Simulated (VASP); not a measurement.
# ZnS (F-43m) in VASP: single point with PBE

Aim: the single point of ZnS with PBE.

Everything below comes from runs of VASP 6.6.1. Logs are shortened: lines on timing, memory, paths and dates and some standing lists are left out, and cuts for length are marked.

## Step 1: The cell of the first run

It takes space group F-43m (No. 216, cubic). The conventional cell has a = 5.443 Å, b = 5.443 Å, c = 5.443 Å, α = 90.00°, β = 90.00°, γ = 90.00°. Zn (site symmetry -43m) has 4 S at 2.36 Å within 3.1 Å. S (site symmetry -43m) has 4 Zn at 2.36 Å within 3.1 Å.

## Step 2: Single point, PBE

Input file INCAR:

```
SYSTEM = ZnS
  ALGO = Normal
  EDIFF = 1E-6
  ENCUT = 500
  GGA = PE
  GGA_COMPAT = .False.
  ISIF = 2
  ISMEAR = 0
  LASPH = .True.
  LCHARG = .False.
  LREAL = .False.
  LWAVE = .False.
  NBANDS = 16
  NELM = 120
  PREC = Accurate
  SIGMA = 0.02
```

Input file KPOINTS:

```
k-points
0
Gamma
  8 8 8
  0 0 0
```

Input file POSCAR:

```
ZnS
1.0
    0.0000000000      2.7216778190      2.7216778190
    2.7216778190      0.0000000000      2.7216778190
    2.7216778190      2.7216778190      0.0000000000
Zn S
1 1
Direct
    0.0000000000      0.0000000000      0.0000000000
    0.2500000000      0.2500000000      0.2500000000
```

Potentials or basis: VASP PAW PBE potentials, release 64 (Zn, S).

The run is started by

```
$ cat potpaw_PBE.64/Zn/POTCAR potpaw_PBE.64/S/POTCAR > POTCAR
$ mpirun -np 1 vasp_std > vasp.out
```

OUTCAR:

```text
SYSTEM = ZnS
   EDIFF = 1E-6
   ENCUT = 500
   GGA = PE
   ISIF = 2
   ISMEAR = 0
   LASPH = .True.
   LREAL = .False.
   NELM = 120
   PREC = Accurate

 ion  position               nearest neighbor table
   1  0.000  0.000  0.000-   2 2.36   2 2.36   2 2.36   2 2.36
   2  0.250  0.250  0.250-   1 2.36   1 2.36   1 2.36   1 2.36

  LATTYP: Found a face centered cubic cell.
 ALAT       =     5.4433556380

  Lattice vectors:

 A1 = (   0.0000000000,   2.7216778190,   2.7216778190)
 A2 = (   2.7216778190,   0.0000000000,   2.7216778190)
 A3 = (   2.7216778190,   2.7216778190,   0.0000000000)

Analysis of symmetry for initial positions (statically):
=====================================================================
 Subroutine PRICEL returns:
 Original cell was already a primitive cell.

 Routine SETGRP: Setting up the symmetry group for a
 face centered cubic supercell.

 Subroutine GETGRP returns: Found 24 space group operations
 (whereof 24 operations were pure point group operations)
 out of a pool of 48 trial point group operations.

The static configuration has the point symmetry T_d .

Analysis of symmetry for dynamics (positions and initial velocities):
=====================================================================
 Subroutine PRICEL returns:
 Original cell was already a primitive cell.

 Routine SETGRP: Setting up the symmetry group for a
 face centered cubic supercell.

 Subroutine GETGRP returns: Found 24 space group operations
 (whereof 24 operations were pure point group operations)
 out of a pool of 48 trial point group operations.

The dynamic configuration has the point symmetry T_d .

 Subroutine INISYM returns: Found 24 space group operations
 (whereof 24 operations are pure point group operations),
 and found     1 'primitive' translations

----------------------------------------------------------------------------------------

                                     Primitive cell

  volume of cell :      40.3218

  direct lattice vectors                    reciprocal lattice vectors
     0.000000000  2.721677819  2.721677819    -0.183710209  0.183710209  0.183710209
     2.721677819  0.000000000  2.721677819     0.183710209 -0.183710209  0.183710209
     2.721677819  2.721677819  0.000000000     0.183710209  0.183710209 -0.183710209

  length of vectors
     3.849033684  3.849033684  3.849033684     0.318195415  0.318195415  0.318195415

  position of ions in fractional coordinates (direct lattice)
     0.000000000  0.000000000  0.000000000
     0.250000000  0.250000000  0.250000000

  ion indices of the primitive-cell ions
   primitive index   ion index
                 1           1
                 2           2

----------------------------------------------------------------------------------------

 KPOINTS: k-points

Automatic generation of k-mesh.
 Grid dimensions read from file:
 generate k-points for:    8    8    8

 Generating k-lattice:

  Cartesian coordinates                     Fractional coordinates (reciprocal lattice)
    -0.022963776  0.022963776  0.022963776     0.125000000  0.000000000  0.000000000
     0.022963776 -0.022963776  0.022963776     0.000000000  0.125000000  0.000000000
     0.022963776  0.022963776 -0.022963776     0.000000000  0.000000000  0.125000000

  Length of vectors
     0.039774427  0.039774427  0.039774427

  Shift w.r.t. Gamma in fractional coordinates (k-lattice)
     0.000000000  0.000000000  0.000000000

 Subroutine IBZKPT returns following result:
 ===========================================

 Found     29 irreducible k-points:

 Following reciprocal coordinates:
            Coordinates               Weight
  0.000000  0.000000  0.000000      1.000000
  0.125000  0.000000  0.000000      8.000000
  0.250000  0.000000  0.000000      8.000000
  0.375000  0.000000  0.000000      8.000000
  0.500000  0.000000  0.000000      4.000000
  0.125000  0.125000  0.000000      6.000000
[... 16 lines left out ...]
  0.500000  0.250000  0.125000     48.000000
 -0.375000  0.250000  0.125000     24.000000
 [... further k-points ...]
   k-points           NKPTS =     29   k-points in BZ     NKDIM =     29   number of bands    NBANDS=     16
   number of dos      NEDOS =    301   number of ions     NIONS =      2
   total plane-waves  NPLWV =  21952
   dimension x,y,z NGX =    28 NGY =   28 NGZ =   28
   dimension x,y,z NGXF=    56 NGYF=   56 NGZF=   56
   ions per type =               1   1
   NGX,Y,Z   is equivalent  to a cutoff of  12.09, 12.09, 12.09 a.u.
   NGXF,Y,Z  is equivalent  to a cutoff of  24.19, 24.19, 24.19 a.u.
 SYSTEM =  ZnS
   PREC   = accura    normal or accurate (medium, high low for compatibility)
   ISTART =      0    job   : 0-new  1-cont  2-samecut
   ICHARG =      2    charge: 1-file 2-atom 10-const
   ISPIN  =      1    spin polarized calculation?
   LNONCOLLINEAR =      F non collinear calculations
   LSORBIT =      F    spin-orbit coupling
   LASPH  =      T    aspherical Exc in radial PAW
   ENCUT  =  500.0 eV  36.75 Ry    6.06 a.u.   7.02  7.02  7.02*2*pi/ulx,y,z
   NELM   =    120;   NELMIN=  2; NELMDL= -5     # of ELM steps
   EDIFF  = 0.1E-05   stopping-criterion for ELM
   LREAL  =      F    real-space projection
   EDIFFG = 0.1E-04   stopping-criterion for IOM
   NSW    =      0    number of steps for IOM
   IBRION =     -1    ionic relax: 0-MD 1-quasi-New 2-CG
   NFREE  =      0    steps in history (QN), initial steepest desc. (CG)
   ISIF   =      2    stress and relaxation
   ISYM   =      2    0-nonsym 1-usesym 2-fastsym
   POTIM  = 0.5000    time-step for ionic-motion
   TEBEG  =    0.0;   TEEND  =   0.0 temperature during run
   PSTRESS=    0.0 pullay stress
   NELECT =      18.0000    total number of electrons
   NUPDOWN=      -1.0000    fix difference up-down
   EMIN   =  10.00;   EMAX   =-10.00  energy-range for DOS
   EFERMI =   0.00;   METHOD = LEGACY
   ISMEAR =     0;   SIGMA  =   0.02  broadening in eV -4-tet -1-fermi 0-gaus
   EFERMI_NEDOS =   21; number of points for ismear=-14 and -15
   IALGO  =     38    algorithm
   IMIX   =      4    mixing-type and parameters
     AMIX     =   0.40;   BMIX     =  1.00
     AMIX_MAG =   1.60;   BMIX_MAG =  1.00
  volume/ion in A,a.u.               =      20.16       136.05
  Fermi-wavevector in a.u.,A,eV,Ry     =   1.251178  2.364383 21.299177  1.565445
  Thomas-Fermi vector in A             =   2.385137
   LORBIT       =      0    0 simple, 1 ext, 2 COOP (PROOUT), +10 PAW based schemes
   GGA     = PE    functional components
   LHFCALC =     F    Hartree Fock is set to
   AEXX    =    0.0000 exact exchange contribution
   IVDW    =     0    specifies the selected vdW correction
   LEPSILON=     F    determine dielectric tensor
   LRPA    =     F    only Hartree local field effects (RPA)
 non-spin polarized calculation
 Gauss-broadening in eV      SIGMA  =   0.02
  energy-cutoff  :      500.00
  volume of cell :       40.32
 maximum number of plane-waves:      1036
   NGX = 13   NGY = 13   NGZ = 13

 number of electron      17.9999988 magnetization

 Free energy of the ion-electron system (eV)
  ---------------------------------------------------
  ext. energy  EPLUGINS =         0.00000000
  ---------------------------------------------------
  free energy    TOTEN  =        -6.85211131 eV

  energy without entropy =       -6.85211131  energy(sigma->0) =       -6.85211131

 E-fermi :   2.0304     XC(G=0):  -9.5282

 val. band max:        1.9068609294   @ k =   0.0000   0.0000   0.0000
 cond. band min:       3.9256460848   @ k =   0.0000   0.0000   0.0000
 fundamental gap:      2.0187851554
 Fermi energy:         2.0304422154

 k-point     1 :       0.0000    0.0000    0.0000
  band No.  band energies     occupation
      1     -11.0842      2.00000
      2      -4.3488      2.00000
      3      -4.3488      2.00000
      4      -4.3488      2.00000
      5      -3.8761      2.00000
      6      -3.8761      2.00000
[... 8 lines left out ...]
     15      13.6437      0.00000
     16      13.6551      0.00000

 k-point     2 :       0.1250    0.0000    0.0000
  band No.  band energies     occupation
      1     -10.9719      2.00000
      2      -4.3457      2.00000
      3      -4.3287      2.00000
      4      -4.3287      2.00000
      5      -3.8777      2.00000
      6      -3.8777      2.00000
[... 8 lines left out ...]
     15      13.0608      0.00000
     16      14.4494      0.00000

 k-point     3 :       0.2500    0.0000    0.0000
  band No.  band energies     occupation
      1     -10.6792      2.00000
      2      -4.2945      2.00000
      3      -4.2848      2.00000
      4      -4.2848      2.00000
      5      -3.8746      2.00000
      6      -3.8745      2.00000
[... 8 lines left out ...]
     15      12.8615      0.00000
     16      14.0518      0.00000

 k-point     4 :       0.3750    0.0000    0.0000
  band No.  band energies     occupation
      1     -10.3481      2.00000
      2      -4.2499      2.00000
      3      -4.2499      2.00000
      4      -4.0773      2.00000
      5      -3.8587      2.00000
      6      -3.8587      2.00000
[... 8 lines left out ...]
     15      13.9441      0.00000
     16      13.9441      0.00000
[... 324 lines left out ...]
 k-point    22 :       0.3750    0.2500    0.1250
  band No.  band energies     occupation
      1     -10.4501      2.00000
      2      -4.3180      2.00000
      3      -4.2217      2.00000
      4      -4.1944      2.00000
      5      -3.8965      2.00000
      6      -3.8401      2.00000
[... 8 lines left out ...]
     15      14.6321      0.00000
     16      16.8531      0.00000

 k-point    23 :       0.5000    0.2500    0.1250
  band No.  band energies     occupation
      1     -10.1739      2.00000
      2      -4.2383      2.00000
      3      -4.1918      2.00000
      4      -4.0485      2.00000
      5      -3.8585      2.00000
      6      -3.8037      2.00000
[... 8 lines left out ...]
     15      15.5589      0.00000
     16      16.1416      0.00000

 k-point    24 :      -0.3750    0.2500    0.1250
  band No.  band energies     occupation
      1     -10.0506      2.00000
      2      -4.2246      2.00000
      3      -4.1720      2.00000
      4      -3.9237      2.00000
      5      -3.8638      2.00000
      6      -3.6175      2.00000
[... 8 lines left out ...]
     15      15.2878      0.00000
     16      16.0667      0.00000

 [... further k-points ...]

------------------------ aborting loop because EDIFF is reached ----------------------------------------

  FORCE on cell =-STRESS in cart. coord.  units (eV):
  Direction    XX          YY          ZZ          XY          YZ          ZX
  --------------------------------------------------------------------------------------
  -------------------------------------------------------------------------------------
  Total        0.0371932      0.0371932      0.0371932     -0.0000000      0.0000000     -0.0000000
  in kB        1.4778605      1.4778605      1.4778605     -0.0000000      0.0000000     -0.0000000
  external PRESSURE =       1.4778605 kB  Pullay stress =       0.0000000 kB

 VOLUME and BASIS-vectors are now :
 -----------------------------------------------------------------------------
  energy-cutoff  :      500.00
  volume of cell :       40.32
      direct lattice vectors                 reciprocal lattice vectors
     0.000000000  2.721677819  2.721677819    -0.183710209  0.183710209  0.183710209
     2.721677819  0.000000000  2.721677819     0.183710209 -0.183710209  0.183710209
     2.721677819  2.721677819  0.000000000     0.183710209  0.183710209 -0.183710209

 POSITION                                       TOTAL-FORCE (eV/Angst)
 -----------------------------------------------------------------------------------
      0.00000      0.00000      0.00000         0.000000      0.000000      0.000000
      1.36084      1.36084      1.36084        -0.000000     -0.000000     -0.000000
 -----------------------------------------------------------------------------------
    total drift:                                0.000000      0.000000      0.000000

  FREE ENERGIE OF THE ION-ELECTRON SYSTEM (eV)
  ---------------------------------------------------
  free  energy   TOTEN  =        -6.8521113104 eV

  energy  without entropy=       -6.8521113104  energy(sigma->0) =       -6.85211131
```

Run time: 18 s. Hardware: 1 thread of Intel Xeon 8481C, shared host; peak memory 0.16 GiB.

What came out:

| Quantity | Value |
| --- | --- |
| Free energy | -6.8521 eV |
| Pressure | 0.1 GPa |
| Band gap on the k mesh | 2.02 eV |
